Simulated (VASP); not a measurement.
# LaP (I4/mmm) in VASP: a series of runs

The runs below take LaP through electric field gradients, with LDA.

All numbers are computed with VASP 6.6.1; they aren't measurements. Logs are shortened: lines on timing, memory, paths and dates and some standing lists are left out, and cuts for length are marked.

**1. The cell of the first run**

It takes space group I4/mmm (No. 139, tetragonal). Conventional cell: a = 4.175 Å, b = 4.175 Å, c = 6.025 Å, α = 90.00°, β = 90.00°, γ = 90.00°. Within 3.9 Å of La (site symmetry 4/mmm) lie 6 P at 2.95 to 3.01 Å. Within 3.9 Å of P (site symmetry 4/mmm) lie 6 La at 2.95 to 3.01 Å.

**2. Electric field gradients, LDA (equal xx and yy strain of -2 %)**

INCAR reads:

```
PREC = Accurate ; ENCUT = 400
EDIFF = 1E-8 ; ISMEAR = -1
SIGMA = 0.03 ; LREAL = F
LASPH = T ; NELM = 200
ALGO = Normal ; ISIF = 2
LWAVE = F ; LCHARG = F
LEFG = T ; NBANDS = 15
GGA_COMPAT = F ; LMAXMIX = 6
```

KPOINTS reads:

```
regular mesh
0
Gamma
  10 10 10
```

POSCAR reads:

```
LaP
1.0
    0.0000000000      2.9522500000      3.0125000000
    2.9522500000      0.0000000000      3.0125000000
    2.9522500000      2.9522500000      0.0000000000
La P
1 1
Direct
    0.0000000000      0.0000000000      0.0000000000
    0.5000000000      0.5000000000      0.5000000000
```

Potentials or basis: VASP PAW LDA potentials, release 64 (La, P).

Run with:

```console
> cat potpaw_LDA.64/La/POTCAR potpaw_LDA.64/P/POTCAR > POTCAR
> mpirun -np 1 vasp_std > vasp.out
```

OUTCAR:

```text
PREC = Accurate
   ENCUT = 400
   EDIFF = 1E-8
   ISMEAR = -1
   LREAL = F
   LASPH = T
   NELM = 200
   ISIF = 2

 ion  position               nearest neighbor table
   1  0.000  0.000  0.000-   2 2.95   2 2.95   2 2.95   2 2.95   2 3.01   2 3.01
   2  0.500  0.500  0.500-   1 2.95   1 2.95   1 2.95   1 2.95   1 3.01   1 3.01

  LATTYP: Found a body centered tetragonal cell.
 ALAT       =     4.1751119895
 C/A-ratio  =     1.4430750636

  Lattice vectors:

 A1 = (  -2.9522500000,   0.0000000000,   3.0125000000)
 A2 = (   2.9522500000,   0.0000000000,   3.0125000000)
 A3 = (   0.0000000000,   2.9522500000,  -3.0125000000)

Analysis of symmetry for initial positions (statically):
=====================================================================
 Subroutine PRICEL returns:
 Original cell was already a primitive cell.

 Routine SETGRP: Setting up the symmetry group for a
 body centered tetragonal supercell.

 Subroutine GETGRP returns: Found 16 space group operations
 (whereof 16 operations were pure point group operations)
 out of a pool of 16 trial point group operations.

The static configuration has the point symmetry D_4h.

Analysis of symmetry for dynamics (positions and initial velocities):
=====================================================================
 Subroutine PRICEL returns:
 Original cell was already a primitive cell.

 Routine SETGRP: Setting up the symmetry group for a
 body centered tetragonal supercell.

 Subroutine GETGRP returns: Found 16 space group operations
 (whereof 16 operations were pure point group operations)
 out of a pool of 16 trial point group operations.

The dynamic configuration has the point symmetry D_4h.

 Subroutine INISYM returns: Found 16 space group operations
 (whereof 16 operations are pure point group operations),
 and found     1 'primitive' translations

----------------------------------------------------------------------------------------

                                     Primitive cell

  volume of cell :      52.5126

  direct lattice vectors                    reciprocal lattice vectors
     0.000000000  2.952250000  3.012500000    -0.169362351  0.169362351  0.165975104
     2.952250000  0.000000000  3.012500000     0.169362351 -0.169362351  0.165975104
     2.952250000  2.952250000  0.000000000     0.169362351  0.169362351 -0.165975104

  length of vectors
     4.217930335  4.217930335  4.175111990     0.291401693  0.291401693  0.291401693

  position of ions in fractional coordinates (direct lattice)
     0.000000000  0.000000000  0.000000000
     0.500000000  0.500000000  0.500000000

  ion indices of the primitive-cell ions
   primitive index   ion index
                 1           1
                 2           2

----------------------------------------------------------------------------------------

 KPOINTS: regular mesh

Automatic generation of k-mesh.
 Grid dimensions read from file:
 generate k-points for:   10   10   10

 Generating k-lattice:

  Cartesian coordinates                     Fractional coordinates (reciprocal lattice)
    -0.016936235  0.016936235  0.016597510     0.100000000 -0.000000000  0.000000000
     0.016936235 -0.016936235  0.016597510    -0.000000000  0.100000000  0.000000000
     0.016936235  0.016936235 -0.016597510     0.000000000  0.000000000  0.100000000

  Length of vectors
     0.029140169  0.029140169  0.029140169

  Shift w.r.t. Gamma in fractional coordinates (k-lattice)
     0.000000000  0.000000000  0.000000000

 Subroutine IBZKPT returns following result:
 ===========================================

 Found    102 irreducible k-points:

 Following reciprocal coordinates:
            Coordinates               Weight
  0.000000  0.000000  0.000000      1.000000
  0.100000  0.000000  0.000000      8.000000
  0.200000  0.000000  0.000000      8.000000
  0.300000  0.000000  0.000000      8.000000
  0.400000 -0.000000  0.000000      8.000000
  0.500000 -0.000000  0.000000      4.000000
[... 16 lines left out ...]
  0.300000  0.300000  0.000000      2.000000
  0.400000  0.300000  0.000000      8.000000
 [... further k-points ...]
   k-points           NKPTS =    102   k-points in BZ     NKDIM =    102   number of bands    NBANDS=     15
   number of dos      NEDOS =    301   number of ions     NIONS =      2
   total plane-waves  NPLWV =  21952
   dimension x,y,z NGX =    28 NGY =   28 NGZ =   28
   dimension x,y,z NGXF=    56 NGYF=   56 NGZF=   56
   ions per type =               1   1
   NGX,Y,Z   is equivalent  to a cutoff of  11.04, 11.04, 11.15 a.u.
   NGXF,Y,Z  is equivalent  to a cutoff of  22.07, 22.07, 22.30 a.u.
 SYSTEM =  unknown system
   PREC   = accura    normal or accurate (medium, high low for compatibility)
   ISTART =      0    job   : 0-new  1-cont  2-samecut
   ICHARG =      2    charge: 1-file 2-atom 10-const
   ISPIN  =      1    spin polarized calculation?
   LNONCOLLINEAR =      F non collinear calculations
   LSORBIT =      F    spin-orbit coupling
   LASPH  =      T    aspherical Exc in radial PAW
   ENCUT  =  400.0 eV  29.40 Ry    5.42 a.u.   6.88  6.88  6.81*2*pi/ulx,y,z
   NELM   =    200;   NELMIN=  2; NELMDL= -5     # of ELM steps
   EDIFF  = 0.1E-07   stopping-criterion for ELM
   LREAL  =      F    real-space projection
   EDIFFG = 0.1E-06   stopping-criterion for IOM
   NSW    =      0    number of steps for IOM
   IBRION =     -1    ionic relax: 0-MD 1-quasi-New 2-CG
   NFREE  =      0    steps in history (QN), initial steepest desc. (CG)
   ISIF   =      2    stress and relaxation
   ISYM   =      2    0-nonsym 1-usesym 2-fastsym
   POTIM  = 0.5000    time-step for ionic-motion
   TEBEG  =    0.0;   TEEND  =   0.0 temperature during run
   PSTRESS=    0.0 pullay stress
   NELECT =      16.0000    total number of electrons
   NUPDOWN=      -1.0000    fix difference up-down
   EMIN   =  10.00;   EMAX   =-10.00  energy-range for DOS
   EFERMI =   0.00;   METHOD = LEGACY
   ISMEAR =    -1;   SIGMA  =   0.03  broadening in eV -4-tet -1-fermi 0-gaus
   EFERMI_NEDOS =   21; number of points for ismear=-14 and -15
   IALGO  =     38    algorithm
   IMIX   =      4    mixing-type and parameters
     AMIX     =   0.40;   BMIX     =  1.00
     AMIX_MAG =   1.60;   BMIX_MAG =  1.00
  volume/ion in A,a.u.               =      26.26       177.19
  Fermi-wavevector in a.u.,A,eV,Ry     =   1.101608  2.081737 16.511215  1.213540
  Thomas-Fermi vector in A             =   2.238038
   LORBIT       =      0    0 simple, 1 ext, 2 COOP (PROOUT), +10 PAW based schemes
   GGA     = CA    functional components
   LHFCALC =     F    Hartree Fock is set to
   AEXX    =    0.0000 exact exchange contribution
   IVDW    =     0    specifies the selected vdW correction
   LEPSILON=     F    determine dielectric tensor
   LRPA    =     F    only Hartree local field effects (RPA)
 non-spin polarized calculation
  energy-cutoff  :      400.00
  volume of cell :       52.51
 maximum number of plane-waves:       974
   NGX = 13   NGY = 13   NGZ = 13

 number of electron      16.0000003 magnetization

 Free energy of the ion-electron system (eV)
  ---------------------------------------------------
  ext. energy  EPLUGINS =         0.00000000
  ---------------------------------------------------
  free energy    TOTEN  =       -14.70094402 eV

  energy without entropy =      -14.70015504  energy(sigma->0) =      -14.70054953

 E-fermi :   6.6581     XC(G=0): -10.1036

 val. band max:        6.6472185836   @ k =   0.5000   0.0000   0.5000
 cond. band min:       6.6635005373   @ k =   0.1000   0.1000   0.0000
 fundamental gap:      0.0162819537
 Fermi energy:         6.6581205158

 k-point     1 :       0.0000    0.0000    0.0000
  band No.  band energies     occupation
      1     -24.8135      2.00000
      2      -8.3727      2.00000
      3      -8.3727      2.00000
      4      -8.3607      2.00000
      5      -2.5387      2.00000
      6       6.7203      0.22330
      7       6.7948      0.02080
      8       6.7948      0.02080
      9       8.2718      0.00000
     10       8.4482      0.00000
     11       8.4482      0.00000
     12       9.2476      0.00000
     13       9.2918      0.00000
     14       9.3926      0.00000
     15       9.8979      0.00000

 k-point     2 :       0.1000    0.0000    0.0000
  band No.  band energies     occupation
      1     -24.8077      2.00000
      2      -8.4614      2.00000
      3      -8.3774      2.00000
      4      -8.3710      2.00000
      5      -2.3840      2.00000
      6       6.2836      1.99999
      7       6.4421      1.99851
      8       6.4819      1.99439
      9       8.3577      0.00000
     10       8.5137      0.00000
     11       8.5852      0.00000
     12       9.4366      0.00000
     13       9.4494      0.00000
     14       9.5402      0.00000
     15       9.9048      0.00000

 k-point     3 :       0.2000    0.0000    0.0000
  band No.  band energies     occupation
      1     -24.7926      2.00000
      2      -8.6860      2.00000
      3      -8.3898      2.00000
      4      -8.3893      2.00000
      5      -1.9828      2.00000
      6       5.3510      2.00000
      7       5.8626      2.00000
      8       5.8965      2.00000
      9       8.4417      0.00000
     10       8.8399      0.00000
     11       8.9094      0.00000
     12       9.6315      0.00000
     13       9.6681      0.00000
     14       9.6772      0.00000
     15       9.9086      0.00000
[... 343 lines left out ...]
 k-point    23 :       0.3000    0.3000    0.0000
  band No.  band energies     occupation
      1     -24.7636      2.00000
      2      -8.8107      2.00000
      3      -8.5185      2.00000
      4      -8.5185      2.00000
      5      -1.9219      2.00000
      6       4.7183      2.00000
      7       6.5106      1.98546
      8       6.5106      1.98546
      9       6.8742      0.00149
     10       9.5641      0.00000
     11       9.5769      0.00000
     12       9.5769      0.00000
     13       9.6533      0.00000
     14       9.7532      0.00000
     15      10.2421      0.00000

 k-point    24 :       0.4000    0.3000    0.0000
  band No.  band energies     occupation
      1     -24.7519      2.00000
      2      -8.8892      2.00000
      3      -8.5682      2.00000
      4      -8.5401      2.00000
      5      -1.8917      2.00000
      6       4.9196      2.00000
      7       6.0629      2.00000
      8       6.3350      1.99996
      9       7.1506      0.00000
     10       9.5782      0.00000
     11       9.6071      0.00000
     12       9.6481      0.00000
     13       9.6663      0.00000
     14       9.7920      0.00000
     15      10.0427      0.00000

 [... further k-points ...]

------------------------ aborting loop because EDIFF is reached ----------------------------------------

  FORCE on cell =-STRESS in cart. coord.  units (eV):
  Direction    XX          YY          ZZ          XY          YZ          ZX
  --------------------------------------------------------------------------------------
  -------------------------------------------------------------------------------------
  Total        0.2840563      0.2840563     -0.7447706      0.0000000      0.0000000     -0.0000000
  in kB        8.6666596      8.6666596    -22.7232155      0.0000000      0.0000000     -0.0000000
  external PRESSURE =      -1.7966321 kB  Pullay stress =       0.0000000 kB

 VOLUME and BASIS-vectors are now :
 -----------------------------------------------------------------------------
  energy-cutoff  :      400.00
  volume of cell :       52.51
      direct lattice vectors                 reciprocal lattice vectors
     0.000000000  2.952250000  3.012500000    -0.169362351  0.169362351  0.165975104
     2.952250000  0.000000000  3.012500000     0.169362351 -0.169362351  0.165975104
     2.952250000  2.952250000  0.000000000     0.169362351  0.169362351 -0.165975104

 POSITION                                       TOTAL-FORCE (eV/Angst)
 -----------------------------------------------------------------------------------
      0.00000      0.00000      0.00000         0.000000      0.000000     -0.000000
      2.95225      2.95225      3.01250         0.000000      0.000000      0.000000
 -----------------------------------------------------------------------------------
    total drift:                                0.000000      0.000000      0.000000

  FREE ENERGIE OF THE ION-ELECTRON SYSTEM (eV)
  ---------------------------------------------------
  free  energy   TOTEN  =       -14.7009440223 eV

  energy  without entropy=      -14.7001550438  energy(sigma->0) =      -14.70054953

 Electric field gradients (V/A^2)
---------------------------------------------------------------------
 ion       V_xx      V_yy      V_zz      V_xy      V_xz      V_yz
---------------------------------------------------------------------
   1     -15.563   -15.563    31.127     0.000     0.000     0.000
   2      -3.228    -3.228     6.455    -0.000    -0.000    -0.000
---------------------------------------------------------------------

 Electric field gradients after diagonalization (V/A^2)
 (convention: |V_zz| > |V_xx| > |V_yy|)
----------------------------------------------------------------------
 ion       V_xx      V_yy      V_zz     asymmetry (V_yy - V_xx)/ V_zz
----------------------------------------------------------------------
   1     -15.564   -15.563    31.127       0.000
   2      -3.228    -3.227     6.455       0.000
----------------------------------------------------------------------

           NMR quadrupolar parameters

 Cq : quadrupolar parameter    Cq=e*Q*V_zz/h
 eta: asymmetry parameters     (V_yy - V_xx)/ V_zz
 Q  : nuclear electric quadrupole moment in mb (millibarn)
----------------------------------------------------------------------
 ion       Cq(MHz)       eta       Q (mb)
----------------------------------------------------------------------
   1       0.075       0.000       1.000
   2       0.016       0.000       1.000
----------------------------------------------------------------------
```

Wall time 65 s (1 thread of Intel Xeon 8481C, shared host); peak memory 0.2 GiB.

Results:

- Free energy: -14.7009 eV
- Pressure: -0.2 GPa
- Band gap on the k mesh: zero (bands 8 and 9 overlap by 0.21 eV)
- Largest electric field gradient by atom: La +31.1; P +6.5 V/Å²

Levels at points of the mesh, in eV from the Fermi level:
```csv
k point,band 4,band 5,band 6,band 7,band 8,band 9,band 10,band 11,band 12,band 13
"(0.00, 0.00, 0.00)",-15.02,-9.20,0.06,0.14,0.14,1.61,1.79,1.79,2.59,2.63
"(0.50, 0.00, 0.00)",-15.08,-7.53,-3.15,-1.74,-1.73,2.48,2.78,2.79,3.08,3.10
"(0.50, 0.50, 0.00)",-15.25,-8.83,-0.88,-0.24,-0.01,-0.01,2.95,3.00,3.05,3.05
"(0.50, 0.00, 0.50)",-15.25,-8.83,-0.71,-0.24,-0.12,-0.01,2.93,2.97,3.06,3.07
```

Electric field gradients, principal values (V/Å²):
```csv
atom,least,middle,greatest (by size)
1 La,-15.563,-15.564,31.127
2 P,-3.227,-3.228,6.455
```

Caveat: the cell differs from its parent crystal (equal xx and yy strain of -2 %); semilocal functionals underestimate gaps, and a narrow one can read as zero; without QUAD_EFG the Cq values of the log hold for a quadrupole moment of 1 mb, not for the nuclei; spin-orbit coupling is left out, which moves the levels of the heavy elements.

(Continued in part 2 of 2.)

The gap in the log of VASP goes by the Fermi energy; the results here count the filled bands.